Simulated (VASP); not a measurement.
# ZrPtSe2S2 (an interface model) in VASP: single point with LDA

Aim: the single point of ZrPtSe2S2 (an interface model) with LDA.

Everything below comes from runs of VASP 6.6.1. Logs are shortened: lines on timing, memory, paths and dates and some standing lists are left out, and cuts for length are marked.

### Step 1. The cell of the first run

The cell holds layers of an interface, 6 atoms: a = 3.640 Å, b = 3.640 Å, c = 23.520 Å, α = 90.00°, β = 90.00°, γ = 120.00°.

### Step 2. Single point, LDA

Contents of INCAR:

```
PREC = Accurate
ENCUT = 400
EDIFF = 1E-6
ISMEAR = 0
SIGMA = 0.04
LREAL = False
LASPH = True
NELM = 120
ALGO = Normal
ISIF = 2
LWAVE = False
LCHARG = False
LDIPOL = True
IDIPOL = 3
DIPOL = 0.5 0.5 0.503
GGA = CA
NBANDS = 32
GGA_COMPAT = False
NELMDL = -8
```

Contents of KPOINTS:

```
regular mesh
0
Gamma
  12 12 1
```

Contents of POSCAR:

```
ZrPtSe2S2
1.0
    3.6395256730      0.0000000000      0.0000000000
   -1.8197628365      3.1519216905      0.0000000000
    0.0000000000      0.0000000000     23.5200000000
S Zr Se Pt
2 1 2 1
Direct
    0.3333333333      0.6666666667      0.3222970424
    0.6666666667      0.3333333333      0.4436509982
    0.0000000000      0.0000000000      0.3828226784
    0.0000000000      0.0000000000      0.5672479858
    0.3333333333      0.6666666667      0.6788062294
    0.6666666667      0.3333333333      0.6230322088
```

Potentials or basis: VASP PAW LDA potentials, release 64 (S, Zr_sv, Se, Pt).

On the command line:

```
$ cat potpaw_LDA.64/S/POTCAR potpaw_LDA.64/Zr_sv/POTCAR potpaw_LDA.64/Se/POTCAR potpaw_LDA.64/Pt/POTCAR > POTCAR
$ mpirun -np 1 vasp_std > vasp.out
```

OUTCAR:

```text
PREC = Accurate
   ENCUT = 400
   EDIFF = 1E-6
   ISMEAR = 0
   LREAL = False
   LASPH = True
   NELM = 120
   ISIF = 2
   GGA = CA
   NELMDL = -8

 ion  position               nearest neighbor table
   1  0.333  0.667  0.322-   3 2.54   3 2.54   3 2.54
   2  0.667  0.333  0.444-   3 2.54   3 2.54   3 2.54
   3  0.000  0.000  0.383-   1 2.54   1 2.54   1 2.54   2 2.54   2 2.54   2 2.54
   4  0.000  0.000  0.567-   6 2.48   6 2.48   6 2.48
   5  0.333  0.667  0.679-   6 2.48   6 2.48   6 2.48
   6  0.667  0.333  0.623-   5 2.48   5 2.48   5 2.48   4 2.48   4 2.48   4 2.48

  LATTYP: Found a hexagonal cell.
 ALAT       =     3.6395256730
 C/A-ratio  =     6.4623805719

  Lattice vectors:

 A1 = (   3.6395256730,   0.0000000000,   0.0000000000)
 A2 = (  -1.8197628365,   3.1519216905,   0.0000000000)
 A3 = (   0.0000000000,   0.0000000000,  23.5200000000)

Analysis of symmetry for initial positions (statically):
=====================================================================
 Subroutine PRICEL returns:
 Original cell was already a primitive cell.

 Routine SETGRP: Setting up the symmetry group for a
 hexagonal supercell.

 Subroutine GETGRP returns: Found  6 space group operations
 (whereof  6 operations were pure point group operations)
 out of a pool of 24 trial point group operations.

The static configuration has the point symmetry C_3v.

Analysis of symmetry for dynamics (positions and initial velocities):
=====================================================================
 Subroutine PRICEL returns:
 Original cell was already a primitive cell.

 Routine SETGRP: Setting up the symmetry group for a
 hexagonal supercell.

 Subroutine GETGRP returns: Found  6 space group operations
 (whereof  6 operations were pure point group operations)
 out of a pool of 24 trial point group operations.

The dynamic configuration has the point symmetry C_3v.

 Subroutine INISYM returns: Found  6 space group operations
 (whereof  6 operations are pure point group operations),
 and found     1 'primitive' translations

----------------------------------------------------------------------------------------

                                     Primitive cell

  volume of cell :     269.8097

  direct lattice vectors                    reciprocal lattice vectors
     3.639525673  0.000000000  0.000000000     0.274761079  0.158633383  0.000000000
    -1.819762837  3.151921691  0.000000000     0.000000000  0.317266766  0.000000000
     0.000000000  0.000000000 23.520000000     0.000000000  0.000000000  0.042517007

  length of vectors
     3.639525673  3.639525673 23.520000000     0.317266766  0.317266766  0.042517007

  position of ions in fractional coordinates (direct lattice)
     0.333333333  0.666666667  0.322297042
     0.666666667  0.333333333  0.443650998
     0.000000000  0.000000000  0.382822678
     0.000000000  0.000000000  0.567247986
     0.333333333  0.666666667  0.678806229
     0.666666667  0.333333333  0.623032209

  ion indices of the primitive-cell ions
   primitive index   ion index
                 1           1
                 2           2
                 3           3
                 4           4
                 5           5
                 6           6

----------------------------------------------------------------------------------------

 KPOINTS: regular mesh

Automatic generation of k-mesh.
 Grid dimensions read from file:
 generate k-points for:   12   12    1

 Generating k-lattice:

  Cartesian coordinates                     Fractional coordinates (reciprocal lattice)
     0.022896757  0.013219449  0.000000000     0.083333333 -0.000000000  0.000000000
     0.000000000  0.026438897  0.000000000     0.000000000  0.083333333  0.000000000
     0.000000000  0.000000000  0.042517007     0.000000000  0.000000000  1.000000000

  Length of vectors
     0.026438897  0.026438897  0.042517007

  Shift w.r.t. Gamma in fractional coordinates (k-lattice)
     0.000000000  0.000000000  0.000000000

 Subroutine IBZKPT returns following result:
 ===========================================

 Found     19 irreducible k-points:

 Following reciprocal coordinates:
            Coordinates               Weight
  0.000000  0.000000  0.000000      1.000000
  0.083333  0.000000  0.000000      6.000000
  0.166667  0.000000  0.000000      6.000000
  0.250000  0.000000  0.000000      6.000000
  0.333333 -0.000000  0.000000      6.000000
  0.416667 -0.000000  0.000000      6.000000
[... 11 lines left out ...]
  0.333333  0.250000  0.000000     12.000000
  0.333333  0.333333  0.000000      2.000000
   k-points           NKPTS =     19   k-points in BZ     NKDIM =     19   number of bands    NBANDS=     32
   number of dos      NEDOS =    301   number of ions     NIONS =      6
   total plane-waves  NPLWV =  92160
   dimension x,y,z NGX =    24 NGY =   24 NGZ =  160
   dimension x,y,z NGXF=    48 NGYF=   48 NGZF=  320
   ions per type =               2   1   2   1
   NGX,Y,Z   is equivalent  to a cutoff of  10.96, 10.96, 11.31 a.u.
   NGXF,Y,Z  is equivalent  to a cutoff of  21.93, 21.93, 22.62 a.u.
 SYSTEM =  unknown system
   PREC   = accura    normal or accurate (medium, high low for compatibility)
   ISTART =      0    job   : 0-new  1-cont  2-samecut
   ICHARG =      2    charge: 1-file 2-atom 10-const
   ISPIN  =      1    spin polarized calculation?
   LNONCOLLINEAR =      F non collinear calculations
   LSORBIT =      F    spin-orbit coupling
   LASPH  =      T    aspherical Exc in radial PAW
   ENCUT  =  400.0 eV  29.40 Ry    5.42 a.u.   5.94  5.94 38.36*2*pi/ulx,y,z
   NELM   =    120;   NELMIN=  2; NELMDL= -8     # of ELM steps
   EDIFF  = 0.1E-05   stopping-criterion for ELM
   LREAL  =      F    real-space projection
   EDIFFG = 0.1E-04   stopping-criterion for IOM
   NSW    =      0    number of steps for IOM
   IBRION =     -1    ionic relax: 0-MD 1-quasi-New 2-CG
   NFREE  =      0    steps in history (QN), initial steepest desc. (CG)
   ISIF   =      2    stress and relaxation
   ISYM   =      2    0-nonsym 1-usesym 2-fastsym
   POTIM  = 0.5000    time-step for ionic-motion
   TEBEG  =    0.0;   TEEND  =   0.0 temperature during run
   PSTRESS=    0.0 pullay stress
   NELECT =      46.0000    total number of electrons
   NUPDOWN=      -1.0000    fix difference up-down
   EMIN   =  10.00;   EMAX   =-10.00  energy-range for DOS
   EFERMI =   0.00;   METHOD = LEGACY
   ISMEAR =     0;   SIGMA  =   0.04  broadening in eV -4-tet -1-fermi 0-gaus
   EFERMI_NEDOS =   21; number of points for ismear=-14 and -15
   IALGO  =     38    algorithm
   IMIX   =      4    mixing-type and parameters
     AMIX     =   0.40;   BMIX     =  1.00
     AMIX_MAG =   1.60;   BMIX_MAG =  1.00
  volume/ion in A,a.u.               =      44.97       303.46
  Fermi-wavevector in a.u.,A,eV,Ry     =   0.907768  1.715433 11.211785  0.824043
  Thomas-Fermi vector in A             =   2.031615
   LORBIT       =      0    0 simple, 1 ext, 2 COOP (PROOUT), +10 PAW based schemes
   GGA     = CA    functional components
   LHFCALC =     F    Hartree Fock is set to
   AEXX    =    0.0000 exact exchange contribution
   IVDW    =     0    specifies the selected vdW correction
   LEPSILON=     F    determine dielectric tensor
   LRPA    =     F    only Hartree local field effects (RPA)
 non-spin polarized calculation
 Gauss-broadening in eV      SIGMA  =   0.04
  energy-cutoff  :      400.00
  volume of cell :      269.81
 maximum number of plane-waves:      4933
 NGX is ok and might be reduce to    24
   NGX = 11   NGY = 11   NGZ = 77

 dipolmoment           0.000000      0.000000      0.000072 electrons x Angstroem

 number of electron      46.0000004 magnetization

 dipolmoment           0.000000      0.000000     -0.008267 electrons x Angstroem

 Free energy of the ion-electron system (eV)
  ---------------------------------------------------
  ext. energy  EPLUGINS =         0.00000000
  ---------------------------------------------------
  free energy    TOTEN  =       -40.17689651 eV

  energy without entropy =      -40.17689651  energy(sigma->0) =      -40.17689651

 E-fermi :  -0.3042     XC(G=0):  -5.4119

 val. band max:       -0.5377788443   @ k =   0.0833   0.0833   0.0000
 cond. band min:      -0.1139569734   @ k =   0.5000   0.0000   0.0000
 fundamental gap:      0.4238218709
 Fermi energy:        -0.3042131601

 k-point     1 :       0.0000    0.0000    0.0000
  band No.  band energies     occupation
      1     -49.6484      2.00000
      2     -27.9006      2.00000
      3     -27.7312      2.00000
      4     -27.7312      2.00000
      5     -15.0579      2.00000
      6     -13.6979      2.00000
[... 24 lines left out ...]
     31       4.2307      0.00000
     32       4.5429      0.00000

 k-point     2 :       0.0833    0.0000    0.0000
  band No.  band energies     occupation
      1     -49.6469      2.00000
      2     -27.8961      2.00000
      3     -27.7519      2.00000
      4     -27.7356      2.00000
      5     -14.9754      2.00000
      6     -13.6239      2.00000
[... 24 lines left out ...]
     31       4.4880      0.00000
     32       4.7995      0.00000
[... 558 lines left out ...]
     31       5.5262      0.00000
     32       6.7757      0.00000

 k-point    19 :       0.3333    0.3333    0.0000
  band No.  band energies     occupation
      1     -49.6232      2.00000
      2     -27.9377      2.00000
      3     -27.9373      2.00000
      4     -27.8249      2.00000
      5     -13.2220      2.00000
      6     -13.1907      2.00000
[... 24 lines left out ...]
     31       5.6731      0.00000
     32       7.2270      0.00000

------------------------ aborting loop because EDIFF is reached ----------------------------------------

 vacuum level on the upper side and lower side of the slab       (xc-potential included)        -0.219        -0.073

  FORCE on cell =-STRESS in cart. coord.  units (eV):
  Direction    XX          YY          ZZ          XY          YZ          ZX
  --------------------------------------------------------------------------------------
  -------------------------------------------------------------------------------------
  Total        0.2961794      0.2961794      0.1519607      0.0000000      0.0000000      0.0000000
  in kB        1.7587656      1.7587656      0.9023694      0.0000000      0.0000000      0.0000000
  external PRESSURE =       1.4733002 kB  Pullay stress =       0.0000000 kB

 VOLUME and BASIS-vectors are now :
 -----------------------------------------------------------------------------
  energy-cutoff  :      400.00
  volume of cell :      269.81
      direct lattice vectors                 reciprocal lattice vectors
     3.639525673  0.000000000  0.000000000     0.274761079  0.158633383  0.000000000
    -1.819762837  3.151921691  0.000000000     0.000000000  0.317266766  0.000000000
     0.000000000  0.000000000 23.520000000     0.000000000  0.000000000  0.042517007

 POSITION                                       TOTAL-FORCE (eV/Angst)
 -----------------------------------------------------------------------------------
     -0.00000      2.10128      7.58043        -0.000000     -0.000000     -0.018937
      1.81976      1.05064     10.43467         0.000000      0.000000      0.015750
      0.00000      0.00000      9.00399         0.000000      0.000000     -0.000882
      0.00000      0.00000     13.34167        -0.000000      0.000000     -0.053959
     -0.00000      2.10128     15.96552         0.000000     -0.000000      0.055713
      1.81976      1.05064     14.65372         0.000000      0.000000      0.002315
 -----------------------------------------------------------------------------------
    total drift:                                0.000000      0.000000     -0.000799

  FREE ENERGIE OF THE ION-ELECTRON SYSTEM (eV)
  ---------------------------------------------------
  free  energy   TOTEN  =       -40.1768965128 eV

  energy  without entropy=      -40.1768965128  energy(sigma->0) =      -40.17689651

 vacuum level on the upper side and lower side of the slab         5.166         5.319
```

Wall time 3.3 min (1 thread of Intel Xeon 8481C, shared host); peak memory 0.31 GiB.

Results:

* Free energy: -40.1769 eV
* Largest force: 0.056 eV/Å
* Band gap on the k mesh: 0.42 eV (least direct gap 1.00 eV)

Forces in eV/Å, atoms in the order of the input:
```
S    0.000  0.000 -0.019
S    0.000  0.000  0.016
Zr   0.000  0.000 -0.001
Se   0.000  0.000 -0.054
Se   0.000  0.000  0.056
Pt   0.000  0.000  0.002
```

Caveat: spin-orbit coupling is left out, which moves the levels of the heavy elements.
